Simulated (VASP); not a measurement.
# CsHS (Cmcm) in VASP: single point with PBEsol

Aim: the single point of CsHS with PBEsol.

All numbers are computed with VASP 6.6.1; they aren't measurements. Logs are shortened: lines on timing, memory, paths and dates and some standing lists are left out, and cuts for length are marked.

## 1. The cell of the first run

Symmetry: Cmcm, No. 63, orthorhombic system. Conventional cell: a = 5.170 Å, b = 7.346 Å, c = 9.012 Å, α = 90.00°, β = 90.00°, γ = 90.00°. Within 4.7 Å of Cs (site symmetry 2/m) lie 8 H at 3.45 to 4.63 Å and 6 S at 3.50 to 3.57 Å and 6 Cs at 4.49 to 4.51 Å. Within 1.8 Å of H (site symmetry m2m) lie 1 S at 1.36 Å. S (site symmetry m2m) has 1 H at 1.36 Å within 1.8 Å.

## 2. Single point, PBEsol

Contents of INCAR:

```
PREC = Accurate
ENCUT = 500
EDIFF = 1E-6
ISMEAR = 0
SIGMA = 0.1
LREAL = F
LASPH = T
NELM = 120
ALGO = Normal
ISIF = 2
LWAVE = F
LCHARG = F
GGA = PS
NBANDS = 25
GGA_COMPAT = F
```

Contents of KPOINTS:

```
Automatic mesh
0
Gamma
  4 4 2
```

Contents of POSCAR:

```
CsHS
1.0
    2.5852340699     -3.6730822336      0.0000000000
    2.5852340699      3.6730822336      0.0000000000
    0.0000000000      0.0000000000      9.0123242490
Cs H S
2 2 2
Direct
    0.0000000000      0.0000000000      0.0000000000
    0.0000000000      0.0000000000      0.5000000000
    0.5504940288      0.4495059712      0.7500000000
    0.4495059712      0.5504940288      0.2500000000
    0.6346950086      0.3653049914      0.2500000000
    0.3653049914      0.6346950086      0.7500000000
```

Potentials or basis: VASP PAW PBE potentials, release 64 (Cs_sv, H, S).

Command:

```
cat potpaw_PBE.64/Cs_sv/POTCAR potpaw_PBE.64/H/POTCAR potpaw_PBE.64/S/POTCAR > POTCAR
mpirun -np 1 vasp_std > vasp.out
```

OUTCAR:

```text
PREC = Accurate
   ENCUT = 500
   EDIFF = 1E-6
   ISMEAR = 0
   LREAL = F
   LASPH = T
   NELM = 120
   ISIF = 2
   GGA = PS

 ion  position               nearest neighbor table
   1  0.000  0.000  0.000-
   2  0.000  0.000  0.500-
   3  0.550  0.450  0.750-   6 1.36
   4  0.450  0.550  0.250-   5 1.36
   5  0.635  0.365  0.250-   4 1.36
   6  0.365  0.635  0.750-   3 1.36

  LATTYP: Found a base centered orthorhombic cell.
 ALAT       =     5.1704681398
 B/A-ratio  =     1.4207929086
 C/A-ratio  =     1.7430383488

  Lattice vectors:

 A1 = (   2.5852340699,  -3.6730822336,   0.0000000000)
 A2 = (   2.5852340699,   3.6730822336,   0.0000000000)
 A3 = (   0.0000000000,   0.0000000000,   9.0123242490)

Analysis of symmetry for initial positions (statically):
=====================================================================
 Subroutine PRICEL returns:
 Original cell was already a primitive cell.

 Routine SETGRP: Setting up the symmetry group for a
 base centered orthorhombic supercell.

 Subroutine GETGRP returns: Found  8 space group operations
 (whereof  4 operations were pure point group operations)
 out of a pool of  8 trial point group operations.

The static configuration has the point symmetry C_2h.
 The point group associated with its full space group is D_2h.

Analysis of symmetry for dynamics (positions and initial velocities):
=====================================================================
 Subroutine PRICEL returns:
 Original cell was already a primitive cell.

 Routine SETGRP: Setting up the symmetry group for a
 base centered orthorhombic supercell.

 Subroutine GETGRP returns: Found  8 space group operations
 (whereof  4 operations were pure point group operations)
 out of a pool of  8 trial point group operations.

The dynamic configuration has the point symmetry C_2h.
 The point group associated with its full space group is D_2h.

 Subroutine INISYM returns: Found  8 space group operations
 (whereof  4 operations are pure point group operations),
 and found     1 'primitive' translations

----------------------------------------------------------------------------------------

                                     Primitive cell

  volume of cell :     171.1580

  direct lattice vectors                    reciprocal lattice vectors
     2.585234070 -3.673082234  0.000000000     0.193406085 -0.136125458  0.000000000
     2.585234070  3.673082234  0.000000000     0.193406085  0.136125458  0.000000000
     0.000000000  0.000000000  9.012324249     0.000000000  0.000000000  0.110959168

  length of vectors
     4.491655407  4.491655407  9.012324249     0.236508042  0.236508042  0.110959168

  position of ions in fractional coordinates (direct lattice)
     0.000000000  0.000000000  0.000000000
     0.000000000  0.000000000  0.500000000
     0.550494029  0.449505971  0.750000000
     0.449505971  0.550494029  0.250000000
     0.634695009  0.365304991  0.250000000
     0.365304991  0.634695009  0.750000000

  ion indices of the primitive-cell ions
   primitive index   ion index
                 1           1
                 2           2
                 3           3
                 4           4
                 5           5
                 6           6

----------------------------------------------------------------------------------------

 KPOINTS: Automatic mesh

Automatic generation of k-mesh.
 Grid dimensions read from file:
 generate k-points for:    4    4    2

 Generating k-lattice:

  Cartesian coordinates                     Fractional coordinates (reciprocal lattice)
     0.048351521 -0.034031364  0.000000000     0.250000000  0.000000000  0.000000000
     0.048351521  0.034031364  0.000000000     0.000000000  0.250000000  0.000000000
     0.000000000  0.000000000  0.055479584     0.000000000  0.000000000  0.500000000

  Length of vectors
     0.059127010  0.059127010  0.055479584

  Shift w.r.t. Gamma in fractional coordinates (k-lattice)
     0.000000000  0.000000000  0.000000000

 Subroutine IBZKPT returns following result:
 ===========================================

 Found     14 irreducible k-points:

 Following reciprocal coordinates:
            Coordinates               Weight
  0.000000  0.000000  0.000000      1.000000
  0.250000 -0.000000  0.000000      4.000000
  0.500000 -0.000000  0.000000      2.000000
  0.250000  0.250000  0.000000      2.000000
  0.500000  0.250000  0.000000      4.000000
 -0.250000  0.250000  0.000000      2.000000
  0.500000  0.500000  0.000000      1.000000
  0.000000  0.000000  0.500000      1.000000
  0.250000 -0.000000  0.500000      4.000000
  0.500000 -0.000000  0.500000      2.000000
  0.250000  0.250000  0.500000      2.000000
  0.500000  0.250000  0.500000      4.000000
 -0.250000  0.250000  0.500000      2.000000
  0.500000  0.500000  0.500000      1.000000
   k-points           NKPTS =     14   k-points in BZ     NKDIM =     14   number of bands    NBANDS=     25
   number of dos      NEDOS =    301   number of ions     NIONS =      6
   total plane-waves  NPLWV =  90720
   dimension x,y,z NGX =    36 NGY =   36 NGZ =   70
   dimension x,y,z NGXF=    72 NGYF=   72 NGZF=  140
   ions per type =               2   2   2
   NGX,Y,Z   is equivalent  to a cutoff of  13.32, 13.32, 12.91 a.u.
   NGXF,Y,Z  is equivalent  to a cutoff of  26.65, 26.65, 25.83 a.u.
 SYSTEM =  unknown system
   PREC   = accura    normal or accurate (medium, high low for compatibility)
   ISTART =      0    job   : 0-new  1-cont  2-samecut
   ICHARG =      2    charge: 1-file 2-atom 10-const
   ISPIN  =      1    spin polarized calculation?
   LNONCOLLINEAR =      F non collinear calculations
   LSORBIT =      F    spin-orbit coupling
   LASPH  =      T    aspherical Exc in radial PAW
   ENCUT  =  500.0 eV  36.75 Ry    6.06 a.u.   8.19  8.19 16.43*2*pi/ulx,y,z
   NELM   =    120;   NELMIN=  2; NELMDL= -5     # of ELM steps
   EDIFF  = 0.1E-05   stopping-criterion for ELM
   LREAL  =      F    real-space projection
   EDIFFG = 0.1E-04   stopping-criterion for IOM
   NSW    =      0    number of steps for IOM
   IBRION =     -1    ionic relax: 0-MD 1-quasi-New 2-CG
   NFREE  =      0    steps in history (QN), initial steepest desc. (CG)
   ISIF   =      2    stress and relaxation
   ISYM   =      2    0-nonsym 1-usesym 2-fastsym
   POTIM  = 0.5000    time-step for ionic-motion
   TEBEG  =    0.0;   TEEND  =   0.0 temperature during run
   PSTRESS=    0.0 pullay stress
   NELECT =      32.0000    total number of electrons
   NUPDOWN=      -1.0000    fix difference up-down
   EMIN   =  10.00;   EMAX   =-10.00  energy-range for DOS
   EFERMI =   0.00;   METHOD = LEGACY
   ISMEAR =     0;   SIGMA  =   0.10  broadening in eV -4-tet -1-fermi 0-gaus
   EFERMI_NEDOS =   21; number of points for ismear=-14 and -15
   IALGO  =     38    algorithm
   IMIX   =      4    mixing-type and parameters
     AMIX     =   0.40;   BMIX     =  1.00
     AMIX_MAG =   1.60;   BMIX_MAG =  1.00
  volume/ion in A,a.u.               =      28.53       192.51
  Fermi-wavevector in a.u.,A,eV,Ry     =   0.936107  1.768987 11.922747  0.876297
  Thomas-Fermi vector in A             =   2.063083
   LORBIT       =      0    0 simple, 1 ext, 2 COOP (PROOUT), +10 PAW based schemes
   GGA     = PS    functional components
   LHFCALC =     F    Hartree Fock is set to
   AEXX    =    0.0000 exact exchange contribution
   IVDW    =     0    specifies the selected vdW correction
   LEPSILON=     F    determine dielectric tensor
   LRPA    =     F    only Hartree local field effects (RPA)
 non-spin polarized calculation
 Gauss-broadening in eV      SIGMA  =   0.10
  energy-cutoff  :      500.00
  volume of cell :      171.16
 maximum number of plane-waves:      4376
 NGX is ok and might be reduce to    36

 number of electron      31.9999997 magnetization

 Free energy of the ion-electron system (eV)
  ---------------------------------------------------
  ext. energy  EPLUGINS =         0.00000000
  ---------------------------------------------------
  free energy    TOTEN  =       -22.00669667 eV

  energy without entropy =      -22.00669667  energy(sigma->0) =      -22.00669667

 E-fermi :   0.6041     XC(G=0):  -7.8514

 val. band max:        0.1206835015   @ k =   0.0000   0.0000   0.0000
 cond. band min:       3.1801245057   @ k =   0.0000   0.0000   0.0000
 fundamental gap:      3.0594410042
 Fermi energy:         0.6040903757

 k-point     1 :       0.0000    0.0000    0.0000
  band No.  band energies     occupation
      1     -20.2699      2.00000
      2     -20.2357      2.00000
      3     -11.4245      2.00000
      4     -11.2917      2.00000
      5      -7.0515      2.00000
      6      -6.9890      2.00000
[... 17 lines left out ...]
     24       6.7996      0.00000
     25       7.4230      0.00000

 k-point     2 :       0.2500   -0.0000    0.0000
  band No.  band energies     occupation
      1     -20.2506      2.00000
      2     -20.2193      2.00000
      3     -11.3434      2.00000
      4     -11.2949      2.00000
      5      -7.2307      2.00000
      6      -7.1443      2.00000
[... 17 lines left out ...]
     24       7.0183      0.00000
     25       7.0192      0.00000

 k-point     3 :       0.5000   -0.0000    0.0000
  band No.  band energies     occupation
      1     -20.2312      2.00000
      2     -20.2028      2.00000
      3     -11.3425      2.00000
      4     -11.2120      2.00000
      5      -7.4254      2.00000
      6      -7.4002      2.00000
[... 272 lines left out ...]
 k-point    13 :      -0.2500    0.2500    0.5000
  band No.  band energies     occupation
      1     -20.2239      2.00000
      2     -20.2239      2.00000
      3     -11.2692      2.00000
      4     -11.2692      2.00000
      5      -7.1949      2.00000
      6      -7.1949      2.00000
[... 17 lines left out ...]
     24       6.3806      0.00000
     25       7.1156      0.00000

 k-point    14 :       0.5000    0.5000    0.5000
  band No.  band energies     occupation
      1     -20.1947      2.00000
      2     -20.1947      2.00000
      3     -11.1709      2.00000
      4     -11.1709      2.00000
      5      -7.4704      2.00000
      6      -7.4704      2.00000
[... 17 lines left out ...]
     24       7.4100      0.00000
     25       7.6608      0.00000

------------------------ aborting loop because EDIFF is reached ----------------------------------------

  FORCE on cell =-STRESS in cart. coord.  units (eV):
  Direction    XX          YY          ZZ          XY          YZ          ZX
  --------------------------------------------------------------------------------------
  -------------------------------------------------------------------------------------
  Total        0.0574589     -0.1226914      0.1582571      0.0000000     -0.0000000      0.0000000
  in kB        0.5378620     -1.1484904      1.4814136      0.0000000     -0.0000000      0.0000000
  external PRESSURE =       0.2902618 kB  Pullay stress =       0.0000000 kB

 VOLUME and BASIS-vectors are now :
 -----------------------------------------------------------------------------
  energy-cutoff  :      500.00
  volume of cell :      171.16
      direct lattice vectors                 reciprocal lattice vectors
     2.585234070 -3.673082234  0.000000000     0.193406085 -0.136125458  0.000000000
     2.585234070  3.673082234  0.000000000     0.193406085  0.136125458  0.000000000
     0.000000000  0.000000000  9.012324249     0.000000000  0.000000000  0.110959168

 POSITION                                       TOTAL-FORCE (eV/Angst)
 -----------------------------------------------------------------------------------
      0.00000      0.00000      0.00000         0.000000     -0.000000      0.000000
      0.00000      0.00000      4.50616         0.000000     -0.000000      0.000000
      2.58523     -0.37094      6.75924         0.000000      0.058876      0.000000
      2.58523      0.37094      2.25308         0.000000     -0.058876     -0.000000
      2.58523     -0.98949      2.25308         0.000000      0.057339      0.000000
      2.58523      0.98949      6.75924         0.000000     -0.057339      0.000000
 -----------------------------------------------------------------------------------
    total drift:                                0.000000      0.000000     -0.000000

  FREE ENERGIE OF THE ION-ELECTRON SYSTEM (eV)
  ---------------------------------------------------
  free  energy   TOTEN  =       -22.0066966661 eV

  energy  without entropy=      -22.0066966661  energy(sigma->0) =      -22.00669667
```

It took 66 s on 1 thread of Intel Xeon (Emerald Rapids), shared host; peak memory 0.3 GiB.

Results:

* Free energy: -22.0067 eV
* Pressure: 0.0 GPa
* Largest force: 0.059 eV/Å
* Band gap on the k mesh: 3.06 eV

Forces in eV/Å, atoms in the order of the input:
```
Cs   0.000  0.000  0.000
Cs   0.000  0.000  0.000
H    0.000  0.059  0.000
H    0.000 -0.059  0.000
S    0.000  0.057  0.000
S    0.000 -0.057  0.000
```

Stress tensor (GPa, compression positive):
```
 0.05  0.00  0.00
 0.00 -0.11  0.00
 0.00  0.00  0.15
```

Levels at points of the mesh, in eV from the valence-band top:
```csv
k point,band 12,band 13,band 14,band 15,band 16,band 17,band 18,band 19,band 20,band 21
"(0.00, 0.00, 0.00)",-3.37,-1.14,-0.42,-0.09,0.00,3.06,3.97,4.43,4.84,5.32
"(0.50, 0.00, 0.00)",-3.60,-0.81,-0.64,-0.19,-0.17,3.51,4.52,5.09,5.68,6.13
"(0.50, 0.50, 0.00)",-3.78,-0.91,-0.88,-0.27,-0.04,3.73,4.79,4.94,5.64,6.66
"(0.00, 0.00, 0.50)",-3.42,-0.69,-0.69,-0.22,-0.22,3.87,3.87,4.75,4.75,5.22
"(0.50, 0.00, 0.50)",-3.78,-0.49,-0.49,-0.41,-0.41,4.03,4.03,5.25,5.25,6.72
"(0.50, 0.50, 0.50)",-4.04,-0.59,-0.59,-0.51,-0.51,4.49,4.49,5.14,5.14,7.21
```

Caveat: the PAW data sets were made with another functional, which shifts forces and pressure a little; spin-orbit coupling is left out, which moves the levels of the heavy elements.
